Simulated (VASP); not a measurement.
# Si20BH10F3 in VASP: single point with PBE

Aim: the single point of Si20BH10F3 with PBE.

Everything below comes from runs of VASP 6.6.1. Logs are shortened: lines on timing, memory, paths and dates and some standing lists are left out, and cuts for length are marked.

**1. The cell of the first run**

The cell holds a slab with vacuum, 34 atoms: a = 7.679 Å, b = 7.679 Å, c = 21.254 Å, α = 90.00°, β = 90.00°, γ = 90.00°.

**2. Single point, PBE**

Input file INCAR:

```
PREC = Accurate
ENCUT = 520
EDIFF = 1E-6
ISMEAR = -1
SIGMA = 0.05
LREAL = Auto
LASPH = True
NELM = 120
ALGO = Normal
ISIF = 2
LWAVE = False
LCHARG = True
GGA = PE
LELF = True
LVHAR = True
NBANDS = 80
GGA_COMPAT = False
NELMDL = -8
```

Input file KPOINTS:

```
regular mesh
0
Gamma
  1 1 1
```

Input file POSCAR:

```
Si20BH10F3
1.0
    7.6791800000      0.0000000000      0.0000000000
    0.0000000000      7.6791800000      0.0000000000
    0.0000000000      0.0000000000     21.2543620000
H Si B F
10 20 1 3
Direct
    0.4093926695      0.0000000000      0.0470491657
    0.0906086327      0.0000000000      0.0470491657
    0.9093939718      0.0000000000      0.0470491657
    0.5906099349      0.0000000000      0.0470491657
    0.4093926695      0.5000013022      0.0470491657
    0.0906086327      0.5000013022      0.0470491657
    0.9093939718      0.5000013022      0.0470491657
    0.5906099349      0.5000013022      0.0470491657
    0.2494927844      0.4569107639      0.3976219093
    0.7503535534      0.4858721895      0.3962763032
    0.2500006511      0.0000000000      0.0877702186
    0.7500019533      0.0000000000      0.0877702186
    0.2500006511      0.5000013022      0.0877702186
    0.7500019533      0.5000013022      0.0877702186
    0.2488546954      0.2513810068      0.1468451511
    0.7487127532      0.2472138952      0.1492822979
    0.2502090067      0.7457567084      0.1569889513
    0.7501321756      0.7452488417      0.1556762795
    0.0014715113      0.2445573616      0.2053413789
    0.4961597462      0.2445834060      0.2055154608
   -0.0006511112      0.7466552418      0.2202653742
    0.5012123690      0.7466031529      0.2203077185
   -0.0135691571      0.0057818673      0.2791756346
    0.5178287265      0.0051698228      0.2796367165
   -0.0052219117      0.4896877010      0.2715677845
    0.5052753028      0.4898309455      0.2716995222
    0.2521232736      0.0961561000      0.3084449206
    0.7521896869      0.0749949864      0.3447715815
    0.2501829622      0.4149531591      0.3283420128
    0.7501842645      0.3965006680      0.3332680605
    0.9204107730      0.8740646788      0.5110386282
    0.8350370743      0.7229547947      0.5040094829
    1.0931896374      0.8752497011      0.5013512050
    0.8324196073      1.0241197628      0.5057173676
```

Potentials or basis: VASP PAW PBE potentials, release 64 (H, Si, B, F).

Run with:

```sh
$ cat potpaw_PBE.64/H/POTCAR potpaw_PBE.64/Si/POTCAR potpaw_PBE.64/B/POTCAR potpaw_PBE.64/F/POTCAR > POTCAR
$ mpirun -np 1 vasp_gam > vasp.out
```

OUTCAR:

```text
PREC = Accurate
   ENCUT = 520
   EDIFF = 1E-6
   ISMEAR = -1
   LREAL = Auto
   LASPH = True
   NELM = 120
   ISIF = 2
   GGA = PE
   NELMDL = -8

 ion  position               nearest neighbor table
   1  0.409  0.000  0.047-  11 1.50
   2  0.091  0.000  0.047-  11 1.50
   3  0.909  0.000  0.047-  12 1.50
   4  0.591  0.000  0.047-  12 1.50
   5  0.409  0.500  0.047-  13 1.50
   6  0.091  0.500  0.047-  13 1.50
   7  0.909  0.500  0.047-  14 1.50
   8  0.591  0.500  0.047-  14 1.50
   9  0.249  0.457  0.398-  29 1.51
  10  0.750  0.486  0.396-  30 1.50
  11  0.250  0.000  0.088-   1 1.50   2 1.50  15 2.30  17 2.44
  12  0.750  0.000  0.088-   4 1.50   3 1.50  16 2.31  18 2.43
  13  0.250  0.500  0.088-   5 1.50   6 1.50  15 2.29  17 2.39
  14  0.750  0.500  0.088-   8 1.50   7 1.50  16 2.34  18 2.37
  15  0.249  0.251  0.147-  19 2.27  20 2.27  13 2.29  11 2.30
  16  0.749  0.247  0.149-  19 2.28  20 2.28  12 2.31  14 2.34
  17  0.250  0.746  0.157-  21 2.35  22 2.35  13 2.39  11 2.44
  18  0.750  0.745  0.156-  22 2.35  21 2.36  14 2.37  12 2.43
  19  0.001  0.245  0.205-  15 2.27  16 2.28  25 2.35  23 2.42  27 3.13
  20  0.496  0.245  0.206-  15 2.27  16 2.28  26 2.35  24 2.43  27 3.10
  21  0.999  0.747  0.220-  25 2.25  17 2.35  23 2.35  18 2.36
  22  0.501  0.747  0.220-  26 2.25  17 2.35  18 2.35  24 2.36
  23  0.986  0.006  0.279-  27 2.24  28 2.34  21 2.35  19 2.42
  24  0.518  0.005  0.280-  27 2.24  28 2.33  22 2.36  20 2.43
  25  0.995  0.490  0.272-  21 2.25  19 2.35  29 2.37  30 2.40
  26  0.505  0.490  0.272-  22 2.25  20 2.35  29 2.37  30 2.40
  27  0.252  0.096  0.308-  24 2.24  23 2.24  29 2.48  20 3.10  19 3.13
  28  0.752  0.075  0.345-  24 2.33  23 2.34  30 2.48
  29  0.250  0.415  0.328-   9 1.51  26 2.37  25 2.37  27 2.48
  30  0.750  0.397  0.333-  10 1.50  25 2.40  26 2.40  28 2.48
  31  0.920  0.874  0.511-  34 1.34  32 1.34  33 1.34
  32  0.835  0.723  0.504-  31 1.34
  33  0.093  0.875  0.501-  31 1.34
  34  0.832  0.024  0.506-  31 1.34

  LATTYP: Found a simple tetragonal cell.
 ALAT       =     7.6791800000
 C/A-ratio  =     2.7677905714

  Lattice vectors:

 A1 = (   7.6791800000,   0.0000000000,   0.0000000000)
 A2 = (   0.0000000000,   7.6791800000,   0.0000000000)
 A3 = (   0.0000000000,   0.0000000000,  21.2543620000)

Analysis of symmetry for initial positions (statically):
=====================================================================
 Subroutine PRICEL returns:
 Original cell was already a primitive cell.

 Routine SETGRP: Setting up the symmetry group for a
 simple tetragonal supercell.

 Subroutine GETGRP returns: Found  1 space group operations
 (whereof  1 operations were pure point group operations)
 out of a pool of 16 trial point group operations.

The static configuration has the point symmetry C_1 .

Analysis of symmetry for dynamics (positions and initial velocities):
=====================================================================
 Subroutine PRICEL returns:
 Original cell was already a primitive cell.

 Routine SETGRP: Setting up the symmetry group for a
 simple tetragonal supercell.

 Subroutine GETGRP returns: Found  1 space group operations
 (whereof  1 operations were pure point group operations)
 out of a pool of 16 trial point group operations.

The dynamic configuration has the point symmetry C_1 .

 Subroutine INISYM returns: Found  1 space group operations
 (whereof  1 operations are pure point group operations),
 and found     1 'primitive' translations

----------------------------------------------------------------------------------------

                                     Primitive cell

  volume of cell :    1253.3656

  direct lattice vectors                    reciprocal lattice vectors
     7.679180000  0.000000000  0.000000000     0.130222237  0.000000000  0.000000000
     0.000000000  7.679180000  0.000000000     0.000000000  0.130222237  0.000000000
     0.000000000  0.000000000 21.254362000     0.000000000  0.000000000  0.047049166

  length of vectors
     7.679180000  7.679180000 21.254362000     0.130222237  0.130222237  0.047049166

  position of ions in fractional coordinates (direct lattice)
     0.409392670  0.000000000  0.047049166
     0.090608633  0.000000000  0.047049166
     0.909393972  0.000000000  0.047049166
     0.590609935  0.000000000  0.047049166
     0.409392670  0.500001302  0.047049166
     0.090608633  0.500001302  0.047049166
[... 26 lines left out ...]
     0.093189637  0.875249701  0.501351205
     0.832419607  0.024119763  0.505717368

  ion indices of the primitive-cell ions
   primitive index   ion index
                 1           1
                 2           2
                 3           3
                 4           4
                 5           5
                 6           6
[... 26 lines left out ...]
                33          33
                34          34

----------------------------------------------------------------------------------------

 KPOINTS: regular mesh

Automatic generation of k-mesh.
 Grid dimensions read from file:
 generate k-points for:    1    1    1

 Generating k-lattice:

  Cartesian coordinates                     Fractional coordinates (reciprocal lattice)
     0.130222237  0.000000000  0.000000000     1.000000000  0.000000000  0.000000000
     0.000000000  0.130222237  0.000000000     0.000000000  1.000000000  0.000000000
     0.000000000  0.000000000  0.047049166     0.000000000  0.000000000  1.000000000

  Length of vectors
     0.130222237  0.130222237  0.047049166

  Shift w.r.t. Gamma in fractional coordinates (k-lattice)
     0.000000000  0.000000000  0.000000000

 Subroutine IBZKPT returns following result:
 ===========================================

 Found      1 irreducible k-points:

 Following reciprocal coordinates:
            Coordinates               Weight
  0.000000  0.000000  0.000000      1.000000
   k-points           NKPTS =      1   k-points in BZ     NKDIM =      1   number of bands    NBANDS=     80
   number of dos      NEDOS =    301   number of ions     NIONS =     34
   total plane-waves  NPLWV = 576000
   dimension x,y,z NGX =    60 NGY =   60 NGZ =  160
   dimension x,y,z NGXF=   120 NGYF=  120 NGZF=  320
   ions per type =              10  20   1   3
   NGX,Y,Z   is equivalent  to a cutoff of  12.99, 12.99, 12.51 a.u.
   NGXF,Y,Z  is equivalent  to a cutoff of  25.98, 25.98, 25.03 a.u.
 SYSTEM =  unknown system
   PREC   = accura    normal or accurate (medium, high low for compatibility)
   ISTART =      0    job   : 0-new  1-cont  2-samecut
   ICHARG =      2    charge: 1-file 2-atom 10-const
   ISPIN  =      1    spin polarized calculation?
   LNONCOLLINEAR =      F non collinear calculations
   LSORBIT =      F    spin-orbit coupling
   LASPH  =      T    aspherical Exc in radial PAW
   ENCUT  =  520.0 eV  38.22 Ry    6.18 a.u.  14.28 14.28 39.52*2*pi/ulx,y,z
   NELM   =    120;   NELMIN=  2; NELMDL= -8     # of ELM steps
   EDIFF  = 0.1E-05   stopping-criterion for ELM
   LREAL  =      T    real-space projection
   EDIFFG = 0.1E-04   stopping-criterion for IOM
   NSW    =      0    number of steps for IOM
   IBRION =     -1    ionic relax: 0-MD 1-quasi-New 2-CG
   NFREE  =      0    steps in history (QN), initial steepest desc. (CG)
   ISIF   =      2    stress and relaxation
   ISYM   =      2    0-nonsym 1-usesym 2-fastsym
   POTIM  = 0.5000    time-step for ionic-motion
   TEBEG  =    0.0;   TEEND  =   0.0 temperature during run
   PSTRESS=    0.0 pullay stress
   NELECT =     114.0000    total number of electrons
   NUPDOWN=      -1.0000    fix difference up-down
   EMIN   =  10.00;   EMAX   =-10.00  energy-range for DOS
   EFERMI =   0.00;   METHOD = LEGACY
   ISMEAR =    -1;   SIGMA  =   0.05  broadening in eV -4-tet -1-fermi 0-gaus
   EFERMI_NEDOS =   21; number of points for ismear=-14 and -15
   IALGO  =     38    algorithm
   IMIX   =      4    mixing-type and parameters
     AMIX     =   0.40;   BMIX     =  1.00
     AMIX_MAG =   1.60;   BMIX_MAG =  1.00
  volume/ion in A,a.u.               =      36.86       248.77
  Fermi-wavevector in a.u.,A,eV,Ry     =   0.736236  1.391285  7.374954  0.542044
  Thomas-Fermi vector in A             =   1.829627
   LORBIT       =      0    0 simple, 1 ext, 2 COOP (PROOUT), +10 PAW based schemes
   GGA     = PE    functional components
   LHFCALC =     F    Hartree Fock is set to
   AEXX    =    0.0000 exact exchange contribution
   IVDW    =     0    specifies the selected vdW correction
   LEPSILON=     F    determine dielectric tensor
   LRPA    =     F    only Hartree local field effects (RPA)
 non-spin polarized calculation
  energy-cutoff  :      520.00
  volume of cell :     1253.37
 maximum number of plane-waves:     16892
 NGX is ok and might be reduce to    60
   NGX = 29   NGY = 29   NGZ = 79

 number of electron     114.0000025 magnetization

 Free energy of the ion-electron system (eV)
  ---------------------------------------------------
  ext. energy  EPLUGINS =         0.00000000
  ---------------------------------------------------
  free energy    TOTEN  =      -152.94264549 eV

  energy without entropy =     -152.94110619  energy(sigma->0) =     -152.94187584

 E-fermi :  -0.9949     XC(G=0):  -4.3503

 val. band max:       -1.3541666242   @ k =   0.0000   0.0000   0.0000
 cond. band min:      -0.6462455037   @ k =   0.0000   0.0000   0.0000
 fundamental gap:      0.7079211205
 Fermi energy:        -0.9948764722

 k-point     1 :       0.0000    0.0000    0.0000
  band No.  band energies     occupation
      1     -28.0764      2.00000
      2     -27.1014      2.00000
      3     -27.0878      2.00000
      4     -12.5708      2.00000
      5     -11.2690      2.00000
      6     -11.0490      2.00000
[... 61 lines left out ...]
     68       1.6064      0.00000
     69       1.7609      0.00000
 [bands above 69 left out]

------------------------ aborting loop because EDIFF is reached ----------------------------------------

  FORCE on cell =-STRESS in cart. coord.  units (eV):
  Direction    XX          YY          ZZ          XY          YZ          ZX
  --------------------------------------------------------------------------------------
  -------------------------------------------------------------------------------------
  Total       35.1034026      9.1686659     -1.2724662     -0.0559655      0.3780872     -0.0183189
  in kB       44.8726822     11.7203063     -1.6265936     -0.0715407      0.4833090     -0.0234171
  external PRESSURE =      18.3221316 kB  Pullay stress =       0.0000000 kB

 VOLUME and BASIS-vectors are now :
 -----------------------------------------------------------------------------
  energy-cutoff  :      520.00
  volume of cell :     1253.37
      direct lattice vectors                 reciprocal lattice vectors
     7.679180000  0.000000000  0.000000000     0.130222237  0.000000000  0.000000000
     0.000000000  7.679180000  0.000000000     0.000000000  0.130222237  0.000000000
     0.000000000  0.000000000 21.254362000     0.000000000  0.000000000  0.047049166

 POSITION                                       TOTAL-FORCE (eV/Angst)
 -----------------------------------------------------------------------------------
      3.14380      0.00000      1.00000        -0.925736     -0.108295      0.097314
      0.69580      0.00000      1.00000         0.927156     -0.119131      0.093409
      6.98340      0.00000      1.00000        -0.921294     -0.075589      0.095478
      4.53540      0.00000      1.00000         0.927160     -0.091082      0.087193
      3.14380      3.83960      1.00000        -0.977329      0.124699      0.093672
      0.69580      3.83960      1.00000         0.975190      0.137311      0.090950
[... 26 lines left out ...]
      0.71562      6.72120     10.65590        -0.325216      0.016994      0.779699
      6.39230      0.18522     10.74870         0.242621     -0.376765      0.853674
 -----------------------------------------------------------------------------------
    total drift:                                0.003593     -0.010963      0.000835

  FREE ENERGIE OF THE ION-ELECTRON SYSTEM (eV)
  ---------------------------------------------------
  free  energy   TOTEN  =      -152.9426454903 eV

  energy  without entropy=     -152.9411061883  energy(sigma->0) =     -152.94187584
```

It took 5.8 min on 1 thread of Intel Xeon (Emerald Rapids), shared host; peak memory 0.97 GiB.

Results:

| Quantity | Value |
| --- | --- |
| Free energy | -152.9426 eV |
| Largest force | 2.386 eV/Å |
| Band gap on the k mesh | 0.71 eV |

Forces in eV/Å, atoms in the order of the input:
```
H   -0.926 -0.108  0.097
H    0.927 -0.119  0.093
H   -0.921 -0.076  0.095
H    0.927 -0.091  0.087
H   -0.977  0.125  0.094
H    0.975  0.137  0.091
H   -0.976  0.005  0.145
H    0.984  0.025  0.136
H    0.001 -0.117 -0.057
H   -0.002 -0.088  0.005
Si   0.003 -0.608  0.041
Si  -0.012 -0.622  0.029
Si   0.008  0.447 -0.147
Si  -0.020  0.098  0.158
Si   0.001 -0.273 -0.382
Si   0.007 -0.097 -0.745
Si   0.003  0.477 -0.537
Si   0.010  0.442 -0.614
Si   0.119  0.361  0.704
Si  -0.160  0.352  0.728
Si  -0.047  0.519 -0.342
Si   0.051  0.529 -0.335
Si   0.113 -0.290 -0.356
Si  -0.076 -0.290 -0.338
Si   0.109 -0.985  0.973
Si  -0.108 -0.988  0.973
Si   0.003  0.906  0.091
Si  -0.014  0.390  0.376
Si  -0.004 -0.246 -0.652
Si   0.000  0.177 -0.468
B   -0.106  0.002 -2.383
F    0.191  0.365  0.805
F   -0.325  0.017  0.780
F    0.243 -0.377  0.854
```

Caveat: the k points lie up to 0.82 Å⁻¹ apart, too coarse for converged energies, forces and pressures; there is no dipole correction, which matters where the two faces differ.
